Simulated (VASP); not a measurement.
# Be (Im-3m) in VASP: a series of runs

The runs below take Be through single point, relaxation of cell and atoms, with PBE.

Program: VASP 6.6.1. These are calculated values, not measurements. Logs are shortened: lines on timing, memory, paths and dates and some standing lists are left out, and cuts for length are marked.

### 1 The cell of the first run

Symmetry: Im-3m, No. 229, cubic system. The conventional cell has a = 2.533 Å, b = 2.533 Å, c = 2.533 Å, α = 90.00°, β = 90.00°, γ = 90.00°. Within 2.9 Å of Be (site symmetry m-3m) lie 14 Be at 2.19 to 2.53 Å.

### 2 Single point, PBE (volume scaled by 1.04)

Input file INCAR:

```
SYSTEM = Be
PREC = Accurate
ENCUT = 520
EDIFF = 1E-7
ISMEAR = -1
SIGMA = 0.05
LREAL = .FALSE.
LASPH = .TRUE.
NELM = 100
ALGO = Normal
ISIF = 2
LWAVE = .FALSE.
LCHARG = .FALSE.
GGA = PE
NBANDS = 7
```

Input file KPOINTS:

```
regular mesh
0
G
  20 20 20
  0 0 0
```

Input file POSCAR:

```
Be
1.0
   -1.2665168023      1.2665168023      1.2665168023
    1.2665168023     -1.2665168023      1.2665168023
    1.2665168023      1.2665168023     -1.2665168023
Be
1
Direct
    0.0000000000      0.0000000000      0.0000000000
```

Potentials or basis: VASP PAW PBE potentials, release 64 (Be).

Command:

```sh
$ cat potpaw_PBE.64/Be/POTCAR > POTCAR
$ mpirun -np 1 vasp_std > vasp.out
```

OUTCAR:

```text
SYSTEM = Be
   PREC = Accurate
   ENCUT = 520
   EDIFF = 1E-7
   ISMEAR = -1
   LREAL = .FALSE.
   LASPH = .TRUE.
   NELM = 100
   ISIF = 2
   GGA = PE

 ion  position               nearest neighbor table
   1  0.000  0.000  0.000-

  LATTYP: Found a body centered cubic cell.
 ALAT       =     2.5330336046

  Lattice vectors:

 A1 = (  -1.2665168023,   1.2665168023,   1.2665168023)
 A2 = (   1.2665168023,  -1.2665168023,   1.2665168023)
 A3 = (   1.2665168023,   1.2665168023,  -1.2665168023)

Analysis of symmetry for initial positions (statically):
=====================================================================
 Subroutine PRICEL returns:
 Original cell was already a primitive cell.

 Routine SETGRP: Setting up the symmetry group for a
 body centered cubic supercell.

 Subroutine GETGRP returns: Found 48 space group operations
[... 9 lines left out ...]

 Routine SETGRP: Setting up the symmetry group for a
 body centered cubic supercell.

 Subroutine GETGRP returns: Found 48 space group operations
[... 11 lines left out ...]
                                     Primitive cell

  volume of cell :       8.1263

  direct lattice vectors                    reciprocal lattice vectors
    -1.266516802  1.266516802  1.266516802     0.000000000  0.394783551  0.394783551
     1.266516802 -1.266516802  1.266516802     0.394783551  0.000000000  0.394783551
     1.266516802  1.266516802 -1.266516802     0.394783551  0.394783551  0.000000000

  length of vectors
     2.193671450  2.193671450  2.193671450     0.558308251  0.558308251  0.558308251

  position of ions in fractional coordinates (direct lattice)
     0.000000000  0.000000000  0.000000000

  ion indices of the primitive-cell ions
   primitive index   ion index
                 1           1

----------------------------------------------------------------------------------------

 KPOINTS: regular mesh

Automatic generation of k-mesh.
 Grid dimensions read from file:
 generate k-points for:   20   20   20

 Generating k-lattice:

  Cartesian coordinates                     Fractional coordinates (reciprocal lattice)
     0.000000000  0.019739178  0.019739178     0.050000000  0.000000000  0.000000000
     0.019739178  0.000000000  0.019739178     0.000000000  0.050000000  0.000000000
     0.019739178  0.019739178  0.000000000     0.000000000  0.000000000  0.050000000

  Length of vectors
     0.027915413  0.027915413  0.027915413
[... 44 lines left out ...]
 SYSTEM =  Be
   PREC   = accura    normal or accurate (medium, high low for compatibility)
   ISTART =      0    job   : 0-new  1-cont  2-samecut
   ICHARG =      2    charge: 1-file 2-atom 10-const
   ISPIN  =      1    spin polarized calculation?
   LNONCOLLINEAR =      F non collinear calculations
   LSORBIT =      F    spin-orbit coupling
   LASPH  =      T    aspherical Exc in radial PAW
   ENCUT  =  520.0 eV  38.22 Ry    6.18 a.u.   4.08  4.08  4.08*2*pi/ulx,y,z
   NELM   =    100;   NELMIN=  2; NELMDL= -5     # of ELM steps
   EDIFF  = 0.1E-06   stopping-criterion for ELM
   LREAL  =      F    real-space projection
   EDIFFG = 0.1E-05   stopping-criterion for IOM
   NSW    =      0    number of steps for IOM
   IBRION =     -1    ionic relax: 0-MD 1-quasi-New 2-CG
   NFREE  =      0    steps in history (QN), initial steepest desc. (CG)
   ISIF   =      2    stress and relaxation
   ISYM   =      2    0-nonsym 1-usesym 2-fastsym
   POTIM  = 0.5000    time-step for ionic-motion
   TEBEG  =    0.0;   TEEND  =   0.0 temperature during run
   PSTRESS=    0.0 pullay stress
   NELECT =       2.0000    total number of electrons
   NUPDOWN=      -1.0000    fix difference up-down
   EMIN   =  10.00;   EMAX   =-10.00  energy-range for DOS
   EFERMI =   0.00;   METHOD = LEGACY
   ISMEAR =    -1;   SIGMA  =   0.05  broadening in eV -4-tet -1-fermi 0-gaus
   EFERMI_NEDOS =   21; number of points for ismear=-14 and -15
   IALGO  =     38    algorithm
   IMIX   =      4    mixing-type and parameters
     AMIX     =   0.40;   BMIX     =  1.00
     AMIX_MAG =   1.60;   BMIX_MAG =  1.00
  volume/ion in A,a.u.               =       8.13        54.84
  Fermi-wavevector in a.u.,A,eV,Ry     =   1.025937  1.938739 14.320758  1.052546
  Thomas-Fermi vector in A             =   2.159803
   LORBIT       =      0    0 simple, 1 ext, 2 COOP (PROOUT), +10 PAW based schemes
   GGA     = PE    functional components
   LHFCALC =     F    Hartree Fock is set to
   AEXX    =    0.0000 exact exchange contribution
   IVDW    =     0    specifies the selected vdW correction
   LEPSILON=     F    determine dielectric tensor
   LRPA    =     F    only Hartree local field effects (RPA)
 non-spin polarized calculation
  energy-cutoff  :      520.00
  volume of cell :        8.13
 maximum number of plane-waves:       236
   NGX =  9   NGY =  9   NGZ =  9

 number of electron       2.0000000 magnetization

 Free energy of the ion-electron system (eV)
  ---------------------------------------------------
  ext. energy  EPLUGINS =         0.00000000
  ---------------------------------------------------
  free energy    TOTEN  =        -3.66388097 eV

  energy without entropy =       -3.66271598  energy(sigma->0) =       -3.66329847

 E-fermi :   7.6502     XC(G=0): -10.5225

 val. band max:        7.6336506892   @ k =  -0.3500  -0.4000   0.0500
 cond. band min:       7.6720710308   @ k =   0.3000   0.2500   0.1500
 fundamental gap:      0.0384203416
 Fermi energy:         7.6502132826

 k-point     1 :       0.0000    0.0000    0.0000
  band No.  band energies     occupation
      1      -4.3988      2.00000
      2      26.4855      0.00000
      3      26.4855      0.00000
      4      26.4855      0.00000
      5      37.7238      0.00000
      6      37.7238      0.00000
      7      37.7238      0.00000
[... 221 lines left out ...]
 k-point    24 :       0.2500    0.1000    0.0000
  band No.  band energies     occupation
      1      -1.0264      2.00000
      2      15.0222      0.00000
      3      19.7947      0.00000
      4      22.5485      0.00000
      5      31.7477      0.00000
      6      32.6549      0.00000
      7      39.3997      0.00000

 [... further k-points ...]
[... 5 lines left out ...]
  --------------------------------------------------------------------------------------
  -------------------------------------------------------------------------------------
  Total       -0.2230971     -0.2230971     -0.2230971     -0.0000000      0.0000000     -0.0000000
  in kB      -43.9857080    -43.9857080    -43.9857080     -0.0000000      0.0000000     -0.0000000
  external PRESSURE =     -43.9857080 kB  Pullay stress =       0.0000000 kB

 VOLUME and BASIS-vectors are now :
 -----------------------------------------------------------------------------
  energy-cutoff  :      520.00
  volume of cell :        8.13
      direct lattice vectors                 reciprocal lattice vectors
    -1.266516802  1.266516802  1.266516802     0.000000000  0.394783551  0.394783551
     1.266516802 -1.266516802  1.266516802     0.394783551  0.000000000  0.394783551
     1.266516802  1.266516802 -1.266516802     0.394783551  0.394783551  0.000000000

 POSITION                                       TOTAL-FORCE (eV/Angst)
 -----------------------------------------------------------------------------------
      0.00000      0.00000      0.00000        -0.000000     -0.000000      0.000000
 -----------------------------------------------------------------------------------
    total drift:                               -0.000000      0.000000     -0.000000

  FREE ENERGIE OF THE ION-ELECTRON SYSTEM (eV)
  ---------------------------------------------------
  free  energy   TOTEN  =        -3.6638809741 eV

  energy  without entropy=       -3.6627159752  energy(sigma->0) =       -3.66329847
```

OSZICAR:

```text
N       E                     dE             d eps       ncg     rms          rms(c)
DAV:   1    -0.236808130245E+01   -0.23681E+01   -0.11743E+03  3850   0.237E+02
DAV:   2    -0.368911815320E+01   -0.13210E+01   -0.12891E+01  5040   0.253E+01
DAV:   3    -0.369108896783E+01   -0.19708E-02   -0.19706E-02  4032   0.910E-01
DAV:   4    -0.369108925022E+01   -0.28239E-06   -0.28296E-06  5320   0.120E-02
DAV:   5    -0.369108925134E+01   -0.11212E-08   -0.59283E-10  4102   0.772E-05    0.759E-01
DAV:   6    -0.367174180933E+01    0.19347E-01   -0.19922E-03  4011   0.425E-01    0.466E-01
DAV:   7    -0.366390517607E+01    0.78366E-02   -0.20139E-03  3850   0.447E-01    0.183E-02
DAV:   8    -0.366388073578E+01    0.24440E-04   -0.84619E-06  4032   0.254E-02    0.609E-03
DAV:   9    -0.366388102718E+01   -0.29141E-06   -0.87496E-07  4368   0.663E-03    0.248E-04
DAV:  10    -0.366388097408E+01    0.53103E-07   -0.11973E-09  2779   0.372E-04
   1 F= -.36638810E+01 E0= -.36632985E+01  d E =-.116500E-02
```

stdout:

```text
POSCAR found type information on POSCAR Be
 POSCAR found :  1 types and       1 ions
 scaLAPACK will be used
 LDA part: xc-table for (Slater+PW92), standard interpolation
 POSCAR, INCAR and KPOINTS ok, starting setup
 FFT: planning ... GRIDC
 FFT: planning ... GRID_SOFT
 FFT: planning ... GRID
 WAVECAR not read
 entering main loop
```

It took 4.4 s on 1 thread of AMD EPYC 9R45 (Zen 5), shared host; peak memory 0.08 GiB.

What came out:

* Free energy: -3.6639 eV
* Pressure: -4.4 GPa
* Band gap on the k mesh: zero (band 1 reaches 11.51 eV, above the bottom of band 2 at 6.39 eV)

Caveat: the cell differs from its parent crystal (volume scaled by 1.04).

### 3 Relaxation of cell and atoms, PBE

This run uses another cell than the first one, of 11.12 Å³/atom, 1.369 times its volume.

Input file INCAR:

```
SYSTEM = Be
PREC     = Accurate       ! precision mode
ENCUT    = 600            ! plane-wave cutoff, eV
EDIFF    = 1E-6           ! SCF threshold, eV
ISMEAR   = -1             ! smearing method
SIGMA    = 0.05           ! smearing width, eV
LREAL    = .False.        ! projectors in reciprocal space
LASPH    = .True.         ! aspherical terms in the spheres
NELM     = 80             ! most SCF steps
ALGO     = Normal         ! electronic algorithm
ISIF     = 3              ! what is computed and relaxed
LWAVE    = .False.        ! write WAVECAR
LCHARG   = .False.        ! write CHGCAR
GGA      = PE             ! functional
IBRION   = 2              ! ionic algorithm
NSW      = 100            ! ionic steps
EDIFFG   = -0.005         ! ionic threshold
```

Input file KPOINTS:

```
Automatic mesh
0
Gamma
  20 20 20
  0 0 0
```

Input file POSCAR:

```
Be
1.0
   -1.4062500000      1.4062500000      1.4062500000
    1.4062500000     -1.4062500000      1.4062500000
    1.4062500000      1.4062500000     -1.4062500000
Be
1
Direct
    0.0000000000      0.0000000000      0.0000000000
```

Potentials or basis: VASP PAW PBE potentials, release 64 (Be).

Command:

```sh
$ cat potpaw_PBE.64/Be/POTCAR > POTCAR
$ mpirun -np 1 vasp_std > vasp.out
```

OUTCAR:

```text
SYSTEM = Be
   PREC = Accurate
   ENCUT = 600
   EDIFF = 1E-6
   ISMEAR = -1
   LREAL = .False.
   LASPH = .True.
   NELM = 80
   ISIF = 3
   GGA = PE
   IBRION = 2
   NSW = 100
   EDIFFG = -0.005

 ion  position               nearest neighbor table
   1  0.000  0.000  0.000-

  LATTYP: Found a body centered cubic cell.
 ALAT       =     2.8125000000

  Lattice vectors:

 A1 = (  -1.4062500000,   1.4062500000,   1.4062500000)
 A2 = (   1.4062500000,  -1.4062500000,   1.4062500000)
 A3 = (   1.4062500000,   1.4062500000,  -1.4062500000)

Analysis of symmetry for initial positions (statically):
=====================================================================
 Subroutine PRICEL returns:
 Original cell was already a primitive cell.

 Routine SETGRP: Setting up the symmetry group for a
 body centered cubic supercell.

 Subroutine GETGRP returns: Found 48 space group operations
[... 9 lines left out ...]

 Routine SETGRP: Setting up the symmetry group for a
 body centered cubic supercell.

 Subroutine GETGRP returns: Found 48 space group operations
[... 11 lines left out ...]
                                     Primitive cell

  volume of cell :      11.1237

  direct lattice vectors                    reciprocal lattice vectors
    -1.406250000  1.406250000  1.406250000     0.000000000  0.355555556  0.355555556
[... 128 lines left out ...]
  ext. energy  EPLUGINS =         0.00000000
  ---------------------------------------------------
  free energy    TOTEN  =        -3.35525657 eV

  energy without entropy =       -3.35273077  energy(sigma->0) =       -3.35399367

 E-fermi :   5.0194     XC(G=0):  -9.5448

 val. band max:        5.0089685951   @ k =  -0.4500  -0.4500   0.0500
 cond. band min:       5.0646484237   @ k =   0.4000   0.1000   0.1000
 fundamental gap:      0.0556798286
 Fermi energy:         5.0194115759

 k-point     1 :       0.0000    0.0000    0.0000
  band No.  band energies     occupation
      1      -5.0097      2.00000
      2      19.7043      0.00000
      3      19.7043      0.00000
      4      19.7043      0.00000
      5      29.8728      0.00000
[... 282 lines left out ...]
  FREE ENERGIE OF THE ION-ELECTRON SYSTEM (eV)
  ---------------------------------------------------
  free  energy   TOTEN  =        -3.6677824468 eV

  energy  without entropy=       -3.6666491267  energy(sigma->0) =       -3.66721579

[... ionic steps 4 to 15 ...]

--------------------------------------- Ionic step       16  -------------------------------------------

 number of electron       2.0000000 magnetization

------------------------ aborting loop because EDIFF is reached ----------------------------------------
[... 65 lines left out ...]
--------------------------------------- Ionic step       18  -------------------------------------------

 number of electron       2.0000000 magnetization

 Free energy of the ion-electron system (eV)
  ---------------------------------------------------
  ext. energy  EPLUGINS =         0.00000000
  ---------------------------------------------------
  free energy    TOTEN  =        -3.66842939 eV

  energy without entropy =       -3.66731030  energy(sigma->0) =       -3.66786984

 E-fermi :   7.9709     XC(G=0): -10.6465

 val. band max:        7.9520205549   @ k =  -0.3500  -0.4000   0.0500
 cond. band min:       7.9882238327   @ k =   0.3000   0.2500   0.1500
 fundamental gap:      0.0362032778
 Fermi energy:         7.9708598270

 k-point     1 :       0.0000    0.0000    0.0000
  band No.  band energies     occupation
      1      -4.2988      2.00000
      2      27.4093      0.00000
      3      27.4093      0.00000
      4      27.4093      0.00000
      5      38.7898      0.00000
[... 212 lines left out ...]
  FREE ENERGIE OF THE ION-ELECTRON SYSTEM (eV)
  ---------------------------------------------------
  free  energy   TOTEN  =        -3.6684293908 eV

  energy  without entropy=       -3.6673102982  energy(sigma->0) =       -3.66786984

 reached required accuracy - stopping structural energy minimisation
```

OSZICAR:

```text
N       E                     dE             d eps       ncg     rms          rms(c)
DAV:   1    -0.170396970253E+01   -0.17040E+01   -0.10111E+03  2610   0.346E+02
DAV:   2    -0.335325221642E+01   -0.16493E+01   -0.15811E+01  3465   0.337E+01
DAV:   3    -0.336390833514E+01   -0.10656E-01   -0.10646E-01  3135   0.237E+00
[... 80 lines left out ...]
DAV:   2    -0.366841407660E+01   -0.70303E-07   -0.19231E-07  3275   0.618E-03
  17 F= -.36684141E+01 E0= -.36678555E+01  d E =-.794723E-04
       N       E                     dE             d eps       ncg     rms          rms(c)
DAV:   1    -0.366843000632E+01   -0.16000E-04   -0.58942E-05  2710   0.898E-02    0.330E-03
DAV:   2    -0.366842939078E+01    0.61554E-06   -0.72612E-08  2665   0.397E-03
  18 F= -.36684294E+01 E0= -.36678698E+01  d E =-.947865E-04
```

CONTCAR:

```text
Be
   1.00000000000000
    -1.2506265204296674    1.2506265204296674    1.2506265204296674
     1.2506265204296674   -1.2506265204296674    1.2506265204296674
     1.2506265204296674    1.2506265204296674   -1.2506265204296674
  Be
     1
Direct
     0.0000000000000000    0.0000000000000000    0.0000000000000000

  0.00000000E+00  0.00000000E+00  0.00000000E+00
```

Wall time 29 s (1 thread of AMD EPYC 9R45 (Zen 5), shared host); peak memory 0.11 GiB.

Results:

| Property | Result |
| --- | --- |
| Free energy | -3.6684 eV |
| Relaxed volume | 7.82 Å³/atom |
| Relaxed cell | a = 2.166 Å, b = 2.166 Å, c = 2.166 Å, α = 109.47°, β = 109.47°, γ = 109.47° |
| Space group after relaxing (to 0.05 Å) | Im-3m (No. 229) |
| Energy gained by relaxing | 313.2 meV/atom |
| Ionic steps | 18 |
| Pressure after relaxing | 0.0 GPa |
| Band gap on the k mesh | zero (band 1 reaches 11.96 eV, above the bottom of band 2 at 6.67 eV) |

The path:
```csv
step,energy change (eV),largest force (eV/Å),pressure (GPa),volume (Å³)
1,0.0000,0.0000,-23.28,11.12
2,-0.2792,0.0000,-11.19,8.72
3,-0.3125,0.0000,-1.77,7.94
4,-0.3132,0.0000,0.18,7.81
5,-0.3131,0.0000,-0.74,7.87
6,-0.3131,0.0000,-0.72,7.87
7,-0.3131,0.0000,-0.68,7.87
8,-0.3131,0.0000,-0.68,7.87
9,-0.3131,0.0000,-0.68,7.87
10,-0.3131,0.0000,-0.67,7.87
11,-0.3131,0.0000,-0.66,7.87
12,-0.3131,0.0000,-0.65,7.87
13,-0.3131,0.0000,-0.62,7.86
14,-0.3131,0.0000,-0.56,7.86
15,-0.3131,0.0000,-0.44,7.85
16,-0.3132,0.0000,-0.20,7.84
17,-0.3132,0.0000,0.28,7.81
18,-0.3132,0.0000,-0.01,7.82
```

Final structure:
```
Be
1.0
    -1.25063    1.25063    1.25063
     1.25063   -1.25063    1.25063
     1.25063    1.25063   -1.25063
Be
1
Direct
  0.00000 0.00000 0.00000
```

Caveat: the volume moved by over 15 % at a fixed basis, so the end points are rough.
